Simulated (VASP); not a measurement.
Set up this calculation in VASP 6.6.1, as the native input.

```yaml
Task: single point
Functional: PBE
Potentials_or_basis: VASP PAW PBE potentials, release 64 (Sb, Se)
Cutoff: 500 eV
k_mesh: 3 × 2 × 2
Occupations: gaussian, width 0.15 eV
Spin: no spin polarisation
Dipole_correction: no
Further_INCAR_settings: ALGO = Normal; EDIFF = 1e-06; NBANDS = 29
```

The structure of Sb2Se5 lies in POSCAR:

```
Sb2Se5
1.0
    5.2616400985      0.0000000000      0.0000000000
    0.0000000000      5.2726556378      0.0000000000
    0.0000000000      0.0000000000      8.1026571977
Sb Se
2 5
Direct
    0.5000000000      0.0000000000      0.5000000000
    0.0000000000      0.0000000000      0.0000000000
    0.0000000000      0.0000000000      0.3336251695
    0.0000000000      0.0000000000      0.6663748305
    0.5000000000      0.5000000000      0.5000000000
    0.5000000000      0.0000000000      0.0000000000
    0.0000000000      0.5000000000      0.0000000000
```

The cell was generated, and may not be a known phase.

The input as run:

INCAR

```
SYSTEM = Sb2Se5
ALGO = Normal ; EDIFF = 1E-6
ENCUT = 500 ; GGA = PE
GGA_COMPAT = .False. ; ISIF = 2
ISMEAR = 0 ; LASPH = .True.
LCHARG = .False. ; LREAL = .False.
LWAVE = .False. ; NBANDS = 29
NELM = 120 ; PREC = Accurate
SIGMA = 0.15
```

KPOINTS

```
k-points
0
Gamma
  3 2 2
  0 0 0
```

Potentials or basis: VASP PAW PBE potentials, release 64 (Sb, Se).

Command:

```sh
$ cat potpaw_PBE.64/Sb/POTCAR potpaw_PBE.64/Se/POTCAR > POTCAR
$ mpirun -np 1 vasp_std > vasp.out
```

It gave:

```json
{
  "Pressure": "0.0 GPa",
  "Largest force": "0.041 eV/Å",
  "Band gap on the k mesh": "zero (bands 20 and 21 overlap by 0.58 eV)"
}
```

Caveat: the k points lie up to 0.60 Å⁻¹ apart, too coarse for converged energies and pressures of a metal; spin-orbit coupling is left out, which moves the levels of the heavy elements.

It took 65 s on 1 thread of Intel Xeon 8481C, with other jobs on the host, peak memory 0.3 GiB.
